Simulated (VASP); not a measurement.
# Hf5C3 (C2/m) in VASP: further runs

Hf5C3 is run at these levels: PBE; tasks: single point, relaxation of cell and atoms.

All numbers are computed with VASP 6.6.1; they aren't measurements. Logs are shortened: lines on timing, memory, paths and dates and some standing lists are left out, and cuts for length are marked.

### Step 1. The cell of the first run

Symmetry: C2/m, No. 12, monoclinic system. Conventional cell: a = 10.367 Å, b = 4.607 Å, c = 7.271 Å, α = 90.00°, β = 133.98°, γ = 90.00°. Within 3.0 Å of Hf (site symmetry m) lie 4 C at 2.24 to 2.31 Å. Within 3.0 Å of Hf (site symmetry m) lie 3 C at 2.26 to 2.33 Å. Within 3.0 Å of Hf (site symmetry 2/m) lie 4 C at 2.30 to 2.38 Å. C (site symmetry m) has 6 Hf at 2.26 to 2.38 Å within 3.0 Å. C (site symmetry 2/m) has 6 Hf at 2.24 to 2.33 Å within 3.0 Å.

### Step 2. Single point, PBE (atoms taken out)

File INCAR:

```
  PREC = Accurate
  ENCUT = 520
  EDIFF = 1E-6
  ISMEAR = 0
  SIGMA = 0.2
  LREAL = F
  LASPH = T
  NELM = 100
  ALGO = Normal
  ISIF = 2
  LWAVE = F
  LCHARG = F
  GGA = PE
  NBANDS = 41
```

File KPOINTS:

```
regular mesh
0
Gamma
  4 4 3
```

File POSCAR:

```
Hf5C3
1.0
    5.2330197967     -2.3033727269      0.0663189895
    5.2330197967      2.3033727269      0.0663189895
   -5.1658198174      0.0000000000      5.1168174929
Hf C
5 3
Direct
    0.7176876191      0.7176876191      0.8182206120
    0.9090186521      0.9090186521      0.6020110320
    0.0909813479      0.0909813479      0.3979889680
    0.2823123809      0.2823123809      0.1817793880
    0.5000000000      0.5000000000      0.0000000000
    0.8025890429      0.8025890429      0.2037322597
    0.0000000000      0.0000000000      0.0000000000
    0.1974109571      0.1974109571      0.7962677403
```

Potentials or basis: VASP PAW PBE potentials, release 64 (Hf_pv, C).

Run with:

```console
> cat potpaw_PBE.64/Hf_pv/POTCAR potpaw_PBE.64/C/POTCAR > POTCAR
> mpirun -np 1 vasp_std > vasp.out
```

OUTCAR:

```text
PREC = Accurate
   ENCUT = 520
   EDIFF = 1E-6
   ISMEAR = 0
   LREAL = F
   LASPH = T
   NELM = 100
   ISIF = 2
   GGA = PE

 ion  position               nearest neighbor table
   1  0.718  0.718  0.818-   7 2.24   6 2.27   8 2.31   8 2.31   3 3.15   4 3.20   4 3.20   5 3.21
                             5 3.21   3 3.27   3 3.27   2 3.30   2 3.33   2 3.33   5 3.34   4 3.55
   2  0.909  0.909  0.602-   6 2.26   8 2.26   7 2.33   3 3.13   4 3.15   4 3.27   4 3.27   5 3.27
                             5 3.27   1 3.30   1 3.33   1 3.33   5 3.35   3 3.41   3 3.41
   3  0.091  0.091  0.398-   8 2.26   6 2.26   7 2.33   2 3.13   1 3.15   1 3.27   1 3.27   5 3.27
                             5 3.27   4 3.30   4 3.33   4 3.33   5 3.35   2 3.41   2 3.41
   4  0.282  0.282  0.182-   7 2.24   8 2.27   6 2.31   6 2.31   2 3.15   1 3.20   1 3.20   5 3.21
                             5 3.21   2 3.27   2 3.27   3 3.30   3 3.33   3 3.33   5 3.34   1 3.55
   5  0.500  0.500  0.000-   7 2.30   7 2.30   6 2.38   8 2.38   1 3.21   4 3.21   1 3.21   4 3.21
                             3 3.27   3 3.27   2 3.27   2 3.27   1 3.34   4 3.34   2 3.35   3 3.35
   6  0.803  0.803  0.204-   2 2.26   3 2.26   1 2.27   4 2.31   4 2.31   5 2.38
   7  0.000  0.000  0.000-   1 2.24   4 2.24   5 2.30   5 2.30   3 2.33   2 2.33
   8  0.197  0.197  0.796-   3 2.26   2 2.26   4 2.27   1 2.31   1 2.31   5 2.38

  Warning from LATTYP: Got some problem with cell dimensions!
  Tried to take original basis but could not verify dimensions!
  LATTYP: Found a base centered monoclinic cell.
 ALAT       =    10.3671441839
 B/A-ratio  =     0.4443601219
 C/A-ratio  =     0.7013508256
 COS(beta)  =    -0.6944593715

  Lattice vectors:

 A1 = (  -0.0671999793,   2.3033727269,  -5.1831364824)
 A2 = (  -0.0671999793,  -2.3033727269,  -5.1831364824)
 A3 = (  -5.1658198174,   0.0000000000,   5.1168174929)

Analysis of symmetry for initial positions (statically):
=====================================================================
 Subroutine PRICEL returns:
 Original cell was already a primitive cell.

 Routine SETGRP: Setting up the symmetry group for a
 base centered monoclinic supercell.

 Subroutine GETGRP returns: Found  4 space group operations
 (whereof  4 operations were pure point group operations)
 out of a pool of  4 trial point group operations.

The static configuration has the point symmetry C_2h.

Analysis of symmetry for dynamics (positions and initial velocities):
=====================================================================
 Subroutine PRICEL returns:
 Original cell was already a primitive cell.

 Routine SETGRP: Setting up the symmetry group for a
 base centered monoclinic supercell.

 Subroutine GETGRP returns: Found  4 space group operations
 (whereof  4 operations were pure point group operations)
 out of a pool of  4 trial point group operations.

The dynamic configuration has the point symmetry C_2h.

 Subroutine INISYM returns: Found  4 space group operations
 (whereof  4 operations are pure point group operations),
 and found     1 'primitive' translations

----------------------------------------------------------------------------------------

                                     Primitive cell

  volume of cell :     124.9303

  direct lattice vectors                    reciprocal lattice vectors
     5.233019797 -2.303372727  0.066318989     0.094340087 -0.217072988  0.095243556
     5.233019797  2.303372727  0.066318989     0.094340087  0.217072988  0.095243556
    -5.165819817  0.000000000  5.116817493    -0.002445481  0.000000000  0.192965078

  length of vectors
     5.717903490  5.717903490  7.271005133     0.255131474  0.255131474  0.192980574

  position of ions in fractional coordinates (direct lattice)
     0.717687619  0.717687619  0.818220612
     0.909018652  0.909018652  0.602011032
     0.090981348  0.090981348  0.397988968
     0.282312381  0.282312381  0.181779388
     0.500000000  0.500000000  0.000000000
     0.802589043  0.802589043  0.203732260
     0.000000000  0.000000000  0.000000000
     0.197410957  0.197410957  0.796267740

  ion indices of the primitive-cell ions
   primitive index   ion index
                 1           1
                 2           2
                 3           3
                 4           4
                 5           5
                 6           6
                 7           7
                 8           8

----------------------------------------------------------------------------------------

 KPOINTS: regular mesh

Automatic generation of k-mesh.
 Grid dimensions read from file:
 generate k-points for:    4    4    3

 Generating k-lattice:

  Cartesian coordinates                     Fractional coordinates (reciprocal lattice)
     0.023585022 -0.054268247  0.023810889     0.250000000 -0.000000000 -0.000000000
     0.023585022  0.054268247  0.023810889    -0.000000000  0.250000000 -0.000000000
    -0.000815160  0.000000000  0.064321693     0.000000000  0.000000000  0.333333333

  Length of vectors
     0.063782868  0.063782868  0.064326858

  Shift w.r.t. Gamma in fractional coordinates (k-lattice)
     0.000000000  0.000000000  0.000000000

 Subroutine IBZKPT returns following result:
 ===========================================

 Found     17 irreducible k-points:

 Following reciprocal coordinates:
            Coordinates               Weight
  0.000000  0.000000  0.000000      1.000000
  0.250000  0.000000  0.000000      4.000000
  0.500000  0.000000  0.000000      2.000000
  0.250000  0.250000  0.000000      2.000000
  0.500000  0.250000  0.000000      4.000000
 -0.250000  0.250000  0.000000      2.000000
[... 9 lines left out ...]
 -0.250000  0.500000  0.333333      4.000000
 -0.250000 -0.250000  0.333333      2.000000
   k-points           NKPTS =     17   k-points in BZ     NKDIM =     17   number of bands    NBANDS=     41
   number of dos      NEDOS =    301   number of ions     NIONS =      8
   total plane-waves  NPLWV = 124416
   dimension x,y,z NGX =    48 NGY =   48 NGZ =   54
   dimension x,y,z NGXF=    96 NGYF=   96 NGZF=  108
   ions per type =               5   3
   NGX,Y,Z   is equivalent  to a cutoff of  13.96, 13.96, 12.35 a.u.
   NGXF,Y,Z  is equivalent  to a cutoff of  27.91, 27.91, 24.69 a.u.
 SYSTEM =  unknown system
   PREC   = accura    normal or accurate (medium, high low for compatibility)
   ISTART =      0    job   : 0-new  1-cont  2-samecut
   ICHARG =      2    charge: 1-file 2-atom 10-const
   ISPIN  =      1    spin polarized calculation?
   LNONCOLLINEAR =      F non collinear calculations
   LSORBIT =      F    spin-orbit coupling
   LASPH  =      T    aspherical Exc in radial PAW
   ENCUT  =  520.0 eV  38.22 Ry    6.18 a.u.  10.63 10.63 13.52*2*pi/ulx,y,z
   NELM   =    100;   NELMIN=  2; NELMDL= -5     # of ELM steps
   EDIFF  = 0.1E-05   stopping-criterion for ELM
   LREAL  =      F    real-space projection
   EDIFFG = 0.1E-04   stopping-criterion for IOM
   NSW    =      0    number of steps for IOM
   IBRION =     -1    ionic relax: 0-MD 1-quasi-New 2-CG
   NFREE  =      0    steps in history (QN), initial steepest desc. (CG)
   ISIF   =      2    stress and relaxation
   ISYM   =      2    0-nonsym 1-usesym 2-fastsym
   POTIM  = 0.5000    time-step for ionic-motion
   TEBEG  =    0.0;   TEEND  =   0.0 temperature during run
   PSTRESS=    0.0 pullay stress
   NELECT =      62.0000    total number of electrons
   NUPDOWN=      -1.0000    fix difference up-down
   EMIN   =  10.00;   EMAX   =-10.00  energy-range for DOS
   EFERMI =   0.00;   METHOD = LEGACY
   ISMEAR =     0;   SIGMA  =   0.20  broadening in eV -4-tet -1-fermi 0-gaus
   EFERMI_NEDOS =   21; number of points for ismear=-14 and -15
   IALGO  =     38    algorithm
   IMIX   =      4    mixing-type and parameters
     AMIX     =   0.40;   BMIX     =  1.00
     AMIX_MAG =   1.60;   BMIX_MAG =  1.00
  volume/ion in A,a.u.               =      15.62       105.38
  Fermi-wavevector in a.u.,A,eV,Ry     =   1.296133  2.449335 22.857240  1.679960
  Thomas-Fermi vector in A             =   2.427608
   LORBIT       =      0    0 simple, 1 ext, 2 COOP (PROOUT), +10 PAW based schemes
   GGA     = PE    functional components
   LHFCALC =     F    Hartree Fock is set to
   AEXX    =    0.0000 exact exchange contribution
   IVDW    =     0    specifies the selected vdW correction
   LEPSILON=     F    determine dielectric tensor
   LRPA    =     F    only Hartree local field effects (RPA)
 non-spin polarized calculation
 Gauss-broadening in eV      SIGMA  =   0.20
  energy-cutoff  :      520.00
  volume of cell :      124.93
 maximum number of plane-waves:      3379
 NGX is ok and might be reduce to    48

 number of electron      62.0000001 magnetization

 Free energy of the ion-electron system (eV)
  ---------------------------------------------------
  ext. energy  EPLUGINS =         0.00000000
  ---------------------------------------------------
  free energy    TOTEN  =       -82.99453867 eV

  energy without entropy =      -82.90217076  energy(sigma->0) =      -82.94835471

 E-fermi :   5.2638     XC(G=0): -11.6773

 val. band max:        5.2634032452   @ k =  -0.2500  -0.0000   0.3333
 cond. band min:       5.2722004947   @ k =  -0.2500  -0.2500   0.3333
 fundamental gap:      0.0087972495
 Fermi energy:         5.2637957992

 k-point     1 :       0.0000    0.0000    0.0000
  band No.  band energies     occupation
      1     -25.2154      2.00000
      2     -25.1707      2.00000
      3     -25.1064      2.00000
      4     -25.0932      2.00000
      5     -25.0912      2.00000
      6     -25.0766      2.00000
[... 33 lines left out ...]
     40       8.8211      0.00000
     41       9.1746      0.00000

 k-point     2 :       0.2500    0.0000    0.0000
  band No.  band energies     occupation
      1     -25.2613      2.00000
      2     -25.2261      2.00000
      3     -25.1852      2.00000
      4     -25.1199      2.00000
      5     -25.0770      2.00000
      6     -24.9822      2.00000
[... 33 lines left out ...]
     40       9.2403      0.00000
     41       9.8510      0.00000

 k-point     3 :       0.5000    0.0000    0.0000
  band No.  band energies     occupation
      1     -25.3257      2.00000
      2     -25.2233      2.00000
      3     -25.1411      2.00000
      4     -25.1157      2.00000
      5     -25.1076      2.00000
      6     -25.0439      2.00000
[... 33 lines left out ...]
     40       9.7924      0.00000
     41      10.0271      0.00000

 k-point     4 :       0.2500    0.2500    0.0000
  band No.  band energies     occupation
      1     -25.2069      2.00000
      2     -25.1780      2.00000
      3     -25.1667      2.00000
      4     -25.1403      2.00000
      5     -25.0321      2.00000
      6     -24.9787      2.00000
[... 517 lines left out ...]
     40       9.3816      0.00000
     41       9.6761      0.00000

 k-point    16 :      -0.2500    0.5000    0.3333
  band No.  band energies     occupation
      1     -25.2506      2.00000
      2     -25.2296      2.00000
      3     -25.1653      2.00000
      4     -25.1374      2.00000
      5     -25.0161      2.00000
      6     -25.0115      2.00000
[... 33 lines left out ...]
     40       9.5994      0.00000
     41       9.8106      0.00000

 k-point    17 :      -0.2500   -0.2500    0.3333
  band No.  band energies     occupation
      1     -25.2388      2.00000
      2     -25.1429      2.00000
      3     -25.1279      2.00000
      4     -25.1166      2.00000
      5     -25.0960      2.00000
      6     -25.0256      2.00000
[... 33 lines left out ...]
     40       9.4191      0.00000
     41       9.7204      0.00000

------------------------ aborting loop because EDIFF is reached ----------------------------------------

  FORCE on cell =-STRESS in cart. coord.  units (eV):
  Direction    XX          YY          ZZ          XY          YZ          ZX
  --------------------------------------------------------------------------------------
  -------------------------------------------------------------------------------------
  Total       -0.4921748     -0.5903743     -0.2854706      0.0000000      0.0000000     -0.0945616
  in kB       -6.3119282     -7.5712943     -3.6610367      0.0000000      0.0000000     -1.2127111
  external PRESSURE =      -5.8480864 kB  Pullay stress =       0.0000000 kB

 VOLUME and BASIS-vectors are now :
 -----------------------------------------------------------------------------
  energy-cutoff  :      520.00
  volume of cell :      124.93
      direct lattice vectors                 reciprocal lattice vectors
     5.233019797 -2.303372727  0.066318989     0.094340087 -0.217072988  0.095243556
     5.233019797  2.303372727  0.066318989     0.094340087  0.217072988  0.095243556
    -5.165819817  0.000000000  5.116817493    -0.002445481  0.000000000  0.192965078

 POSITION                                       TOTAL-FORCE (eV/Angst)
 -----------------------------------------------------------------------------------
      3.28457      0.00000      4.28188         0.033552      0.000000      0.040266
      6.40394      0.00000      3.20095         0.027109      0.000000      0.043764
     -1.10372      0.00000      2.04850        -0.027109      0.000000     -0.043764
      2.01565      0.00000      0.96758        -0.033552      0.000000     -0.040266
      5.23302      0.00000      0.06632        -0.000000      0.000000     -0.000000
      7.34748      0.00000      1.14891        -0.012672      0.000000     -0.023468
      0.00000      0.00000      0.00000        -0.000000      0.000000     -0.000000
     -2.04726      0.00000      4.10054         0.012672      0.000000      0.023468
 -----------------------------------------------------------------------------------
    total drift:                                0.000000     -0.000000     -0.000000

  FREE ENERGIE OF THE ION-ELECTRON SYSTEM (eV)
  ---------------------------------------------------
  free  energy   TOTEN  =       -82.9945386692 eV

  energy  without entropy=      -82.9021707597  energy(sigma->0) =      -82.94835471
```

Wall time 3 min (1 thread of Intel Xeon Platinum 8259CL at 2.50GHz (Skylake/Cascade Lake), shared host); peak memory 0.37 GiB.

What came out:

```
Free energy            : -82.9945 eV
Pressure               : -0.6 GPa
Largest force          : 0.052 eV/Å
Band gap on the k mesh : zero (bands 31 and 32 overlap by 1.00 eV)
```

Forces on the atoms (eV/Å):
```
Hf   0.034  0.000  0.040
Hf   0.027  0.000  0.044
Hf  -0.027  0.000 -0.044
Hf  -0.034  0.000 -0.040
Hf   0.000  0.000  0.000
C   -0.013  0.000 -0.023
C    0.000  0.000  0.000
C    0.013  0.000  0.023
```

Stress tensor (GPa, compression positive):
```
-0.63  0.00 -0.12
 0.00 -0.76  0.00
-0.12  0.00 -0.37
```

Caveat: the k points lie up to 0.40 Å⁻¹ apart, too coarse for converged energies and pressures of a metal; the cell differs from its parent crystal (atoms taken out); spin-orbit coupling is left out, which moves the levels of the heavy elements.

[end of part 1 of 2]

The gap in the log of VASP goes by the Fermi energy; the results here count the filled bands.